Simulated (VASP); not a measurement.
# GaSb (sol) (R3m) in VASP: notebook

GaSb (sol) is run at these levels: PBEsol; tasks: single point.

Everything below comes from runs of VASP 6.6.1. Logs are shortened: lines on timing, memory, paths and dates and some standing lists are left out, and cuts for length are marked.

### 1 The cell of the first run

Symmetry: R3m, No. 160, trigonal system. The conventional cell has a = 4.330 Å, b = 4.330 Å, c = 10.479 Å, α = 90.00°, β = 90.00°, γ = 120.00°. Ga (site symmetry 3m) has 4 Sb at 2.63 to 2.64 Å within 3.5 Å. Within 3.5 Å of Sb (site symmetry 3m) lie 4 Ga at 2.63 to 2.64 Å.

### 2 Single point, PBEsol (strained cell)

INCAR

```
SYSTEM = GaSb
PREC = Accurate ; ENCUT = 500
EDIFF = 1E-6 ; ISMEAR = 0
SIGMA = 0.1 ; LREAL = .False.
LASPH = .True. ; NELM = 120
ALGO = Normal ; ISIF = 2
LWAVE = .False. ; LCHARG = .False.
GGA = PS ; NBANDS = 16
GGA_COMPAT = .False.
```

KPOINTS

```
regular mesh
0
Gamma
  12 12 12
  0 0 0
```

POSCAR

```
GaSb
1.0
   -0.0245483275      3.0373878994      3.0373878994
    3.0373878994     -0.0245483275      3.0373878994
    3.0373878994      3.0373878994     -0.0245483275
Ga Sb
1 1
Direct
   -0.0006341376     -0.0006341376     -0.0006341376
    0.2506341376      0.2506341376      0.2506341376
```

Potentials or basis: VASP PAW PBE potentials, release 64 (Ga_d, Sb).

Launch:

```sh
cat potpaw_PBE.64/Ga_d/POTCAR potpaw_PBE.64/Sb/POTCAR > POTCAR
mpirun -np 1 vasp_std > vasp.out
```

OUTCAR:

```text
SYSTEM = GaSb
   PREC = Accurate
   ENCUT = 500
   EDIFF = 1E-6
   ISMEAR = 0
   LREAL = .False.
   LASPH = .True.
   NELM = 120
   ISIF = 2
   GGA = PS

 ion  position               nearest neighbor table
   1  0.999  0.999  0.999-   2 2.63   2 2.64   2 2.64   2 2.64
   2  0.251  0.251  0.251-   1 2.63   1 2.64   1 2.64   1 2.64

  LATTYP: Found a trigonal (rhomboedric) cell.
 ALAT       =     4.2955853062
 COS(alpha) =     0.4919018824

  Lattice vectors:

 A1 = (  -0.0245483275,   3.0373878994,   3.0373878994)
 A2 = (   3.0373878994,  -0.0245483275,   3.0373878994)
 A3 = (   3.0373878994,   3.0373878994,  -0.0245483275)

Analysis of symmetry for initial positions (statically):
=====================================================================
 Subroutine PRICEL returns:
 Original cell was already a primitive cell.

 Routine SETGRP: Setting up the symmetry group for a
 trigonal (rhombohedral) supercell.

 Subroutine GETGRP returns: Found  6 space group operations
 (whereof  6 operations were pure point group operations)
 out of a pool of 12 trial point group operations.

The static configuration has the point symmetry C_3v.

Analysis of symmetry for dynamics (positions and initial velocities):
=====================================================================
 Subroutine PRICEL returns:
 Original cell was already a primitive cell.

 Routine SETGRP: Setting up the symmetry group for a
 trigonal (rhombohedral) supercell.

 Subroutine GETGRP returns: Found  6 space group operations
 (whereof  6 operations were pure point group operations)
 out of a pool of 12 trial point group operations.

The dynamic configuration has the point symmetry C_3v.

 Subroutine INISYM returns: Found  6 space group operations
 (whereof  6 operations are pure point group operations),
 and found     1 'primitive' translations

----------------------------------------------------------------------------------------

                                     Primitive cell

  volume of cell :      56.7236

  direct lattice vectors                    reciprocal lattice vectors
    -0.024548328  3.037387899  3.037387899    -0.162632809  0.163957925  0.163957925
     3.037387899 -0.024548328  3.037387899     0.163957925 -0.162632809  0.163957925
     3.037387899  3.037387899 -0.024548328     0.163957925  0.163957925 -0.162632809

  length of vectors
     4.295585306  4.295585306  4.295585306     0.283220467  0.283220467  0.283220467

  position of ions in fractional coordinates (direct lattice)
     0.999365862  0.999365862  0.999365862
     0.250634138  0.250634138  0.250634138

  ion indices of the primitive-cell ions
   primitive index   ion index
                 1           1
                 2           2

----------------------------------------------------------------------------------------

 KPOINTS: regular mesh

Automatic generation of k-mesh.
 Grid dimensions read from file:
 generate k-points for:   12   12   12

 Generating k-lattice:

  Cartesian coordinates                     Fractional coordinates (reciprocal lattice)
    -0.013552734  0.013663160  0.013663160     0.083333333  0.000000000 -0.000000000
     0.013663160 -0.013552734  0.013663160     0.000000000  0.083333333 -0.000000000
     0.013663160  0.013663160 -0.013552734     0.000000000  0.000000000  0.083333333

  Length of vectors
     0.023601706  0.023601706  0.023601706

  Shift w.r.t. Gamma in fractional coordinates (k-lattice)
     0.000000000  0.000000000  0.000000000

 Subroutine IBZKPT returns following result:
 ===========================================

 Found    189 irreducible k-points:

 Following reciprocal coordinates:
            Coordinates               Weight
  0.000000  0.000000  0.000000      1.000000
  0.083333  0.000000  0.000000      6.000000
  0.166667  0.000000 -0.000000      6.000000
  0.250000  0.000000 -0.000000      6.000000
  0.333333  0.000000 -0.000000      6.000000
  0.416667  0.000000  0.000000      6.000000
[... 16 lines left out ...]
  0.500000  0.166667 -0.000000     12.000000
 -0.416667  0.166667  0.000000     12.000000
 [... further k-points ...]
   k-points           NKPTS =    189   k-points in BZ     NKDIM =    189   number of bands    NBANDS=     16
   number of dos      NEDOS =    301   number of ions     NIONS =      2
   total plane-waves  NPLWV =  32768
   dimension x,y,z NGX =    32 NGY =   32 NGZ =   32
   dimension x,y,z NGXF=    64 NGYF=   64 NGZF=   64
   ions per type =               1   1
   NGX,Y,Z   is equivalent  to a cutoff of  12.38, 12.38, 12.38 a.u.
   NGXF,Y,Z  is equivalent  to a cutoff of  24.77, 24.77, 24.77 a.u.
 SYSTEM =  GaSb
   PREC   = accura    normal or accurate (medium, high low for compatibility)
   ISTART =      0    job   : 0-new  1-cont  2-samecut
   ICHARG =      2    charge: 1-file 2-atom 10-const
   ISPIN  =      1    spin polarized calculation?
   LNONCOLLINEAR =      F non collinear calculations
   LSORBIT =      F    spin-orbit coupling
   LASPH  =      T    aspherical Exc in radial PAW
   ENCUT  =  500.0 eV  36.75 Ry    6.06 a.u.   7.83  7.83  7.83*2*pi/ulx,y,z
   NELM   =    120;   NELMIN=  2; NELMDL= -5     # of ELM steps
   EDIFF  = 0.1E-05   stopping-criterion for ELM
   LREAL  =      F    real-space projection
   EDIFFG = 0.1E-04   stopping-criterion for IOM
   NSW    =      0    number of steps for IOM
   IBRION =     -1    ionic relax: 0-MD 1-quasi-New 2-CG
   NFREE  =      0    steps in history (QN), initial steepest desc. (CG)
   ISIF   =      2    stress and relaxation
   ISYM   =      2    0-nonsym 1-usesym 2-fastsym
   POTIM  = 0.5000    time-step for ionic-motion
   TEBEG  =    0.0;   TEEND  =   0.0 temperature during run
   PSTRESS=    0.0 pullay stress
   NELECT =      18.0000    total number of electrons
   NUPDOWN=      -1.0000    fix difference up-down
   EMIN   =  10.00;   EMAX   =-10.00  energy-range for DOS
   EFERMI =   0.00;   METHOD = LEGACY
   ISMEAR =     0;   SIGMA  =   0.10  broadening in eV -4-tet -1-fermi 0-gaus
   EFERMI_NEDOS =   21; number of points for ismear=-14 and -15
   IALGO  =     38    algorithm
   IMIX   =      4    mixing-type and parameters
     AMIX     =   0.40;   BMIX     =  1.00
     AMIX_MAG =   1.60;   BMIX_MAG =  1.00
  volume/ion in A,a.u.               =      28.36       191.39
  Fermi-wavevector in a.u.,A,eV,Ry     =   1.116634  2.110133 16.964729  1.246872
  Thomas-Fermi vector in A             =   2.253250
   LORBIT       =      0    0 simple, 1 ext, 2 COOP (PROOUT), +10 PAW based schemes
   GGA     = PS    functional components
   LHFCALC =     F    Hartree Fock is set to
   AEXX    =    0.0000 exact exchange contribution
   IVDW    =     0    specifies the selected vdW correction
   LEPSILON=     F    determine dielectric tensor
   LRPA    =     F    only Hartree local field effects (RPA)
 non-spin polarized calculation
 Gauss-broadening in eV      SIGMA  =   0.10
  energy-cutoff  :      500.00
  volume of cell :       56.72
 maximum number of plane-waves:      1454
   NGX = 15   NGY = 15   NGZ = 15

 number of electron      17.9999987 magnetization

 Free energy of the ion-electron system (eV)
  ---------------------------------------------------
  ext. energy  EPLUGINS =         0.00000000
  ---------------------------------------------------
  free energy    TOTEN  =        -8.15311824 eV

  energy without entropy =       -8.15301505  energy(sigma->0) =       -8.15306664

 E-fermi :   4.9060     XC(G=0):  -9.3073

 val. band max:        4.8480930026   @ k =   0.0000   0.0000   0.0000
 cond. band min:       4.9181623750   @ k =   0.0000   0.0000   0.0000
 fundamental gap:      0.0700693724
 Fermi energy:         4.9060399849

 k-point     1 :       0.0000    0.0000    0.0000
  band No.  band energies     occupation
      1     -10.1903      2.00000
      2     -10.1903      2.00000
      3     -10.1901      2.00000
      4     -10.1384      2.00000
      5     -10.1384      2.00000
      6      -6.7438      2.00000
[... 8 lines left out ...]
     15      13.4440      0.00000
     16      13.4440      0.00000

 k-point     2 :       0.0833    0.0000    0.0000
  band No.  band energies     occupation
      1     -10.1922      2.00000
      2     -10.1894      2.00000
      3     -10.1892      2.00000
      4     -10.1385      2.00000
      5     -10.1385      2.00000
      6      -6.6717      2.00000
[... 8 lines left out ...]
     15      12.8757      0.00000
     16      12.9135      0.00000

 k-point     3 :       0.1667    0.0000   -0.0000
  band No.  band energies     occupation
      1     -10.1977      2.00000
      2     -10.1871      2.00000
      3     -10.1870      2.00000
      4     -10.1388      2.00000
      5     -10.1387      2.00000
      6      -6.4598      2.00000
[... 8 lines left out ...]
     15      12.3713      0.00000
     16      12.4503      0.00000

 k-point     4 :       0.2500    0.0000   -0.0000
  band No.  band energies     occupation
      1     -10.2050      2.00000
      2     -10.1841      2.00000
      3     -10.1840      2.00000
      4     -10.1390      2.00000
      5     -10.1387      2.00000
      6      -6.1236      2.00000
[... 8 lines left out ...]
     15      12.3257      0.00000
     16      12.4531      0.00000
[... 324 lines left out ...]
 k-point    22 :       0.4167    0.1667   -0.0000
  band No.  band energies     occupation
      1     -10.2201      2.00000
      2     -10.1773      2.00000
      3     -10.1759      2.00000
      4     -10.1425      2.00000
      5     -10.1368      2.00000
      6      -5.3165      2.00000
[... 8 lines left out ...]
     15      14.0235      0.00000
     16      14.7637      0.00000

 k-point    23 :       0.5000    0.1667   -0.0000
  band No.  band energies     occupation
      1     -10.2226      2.00000
      2     -10.1765      2.00000
      3     -10.1752      2.00000
      4     -10.1416      2.00000
      5     -10.1373      2.00000
      6      -4.9647      2.00000
[... 8 lines left out ...]
     15      14.5194      0.00000
     16      14.8512      0.00000

 k-point    24 :      -0.4167    0.1667    0.0000
  band No.  band energies     occupation
      1     -10.2223      2.00000
      2     -10.1765      2.00000
      3     -10.1757      2.00000
      4     -10.1404      2.00000
      5     -10.1384      2.00000
      6      -4.9096      2.00000
[... 8 lines left out ...]
     15      13.5346      0.00000
     16      13.8915      0.00000

 [... further k-points ...]
[... 5 lines left out ...]
  --------------------------------------------------------------------------------------
  -------------------------------------------------------------------------------------
  Total        0.1427931      0.1427931      0.1427931      0.1105088      0.1105088      0.1105088
  in kB        4.0332388      4.0332388      4.0332388      3.1213566      3.1213566      3.1213566
  external PRESSURE =       4.0332388 kB  Pullay stress =       0.0000000 kB

 VOLUME and BASIS-vectors are now :
 -----------------------------------------------------------------------------
  energy-cutoff  :      500.00
  volume of cell :       56.72
      direct lattice vectors                 reciprocal lattice vectors
    -0.024548328  3.037387899  3.037387899    -0.162632809  0.163957925  0.163957925
     3.037387899 -0.024548328  3.037387899     0.163957925 -0.162632809  0.163957925
     3.037387899  3.037387899 -0.024548328     0.163957925  0.163957925 -0.162632809

 POSITION                                       TOTAL-FORCE (eV/Angst)
 -----------------------------------------------------------------------------------
      6.04639      6.04639      6.04639         0.001606      0.001606      0.001606
      1.51639      1.51639      1.51639        -0.001606     -0.001606     -0.001606
 -----------------------------------------------------------------------------------
    total drift:                               -0.000701     -0.000701     -0.000701

  FREE ENERGIE OF THE ION-ELECTRON SYSTEM (eV)
  ---------------------------------------------------
  free  energy   TOTEN  =        -8.1531182433 eV

  energy  without entropy=       -8.1530150452  energy(sigma->0) =       -8.15306664
```

It took 85 s on 1 thread of Intel Xeon 6975P-C, shared host; peak memory 0.3 GiB.

Results:

* Free energy: -8.1531 eV
* Pressure: 0.4 GPa
* Band gap on the k mesh: 0.07 eV, direct

Forces on the atoms (eV/Å):
```
Ga   0.002  0.002  0.002
Sb  -0.002 -0.002 -0.002
```

Stress tensor (GPa, compression positive):
```
0.40 0.31 0.31
0.31 0.40 0.31
0.31 0.31 0.40
```

Caveat: the cell differs from its parent crystal (strained cell); the PAW data sets were made with another functional, which shifts forces and pressure a little; spin-orbit coupling is left out, which moves the levels of the heavy elements. A k mesh can miss the band edges.

(Continued in part 2 of 2.)
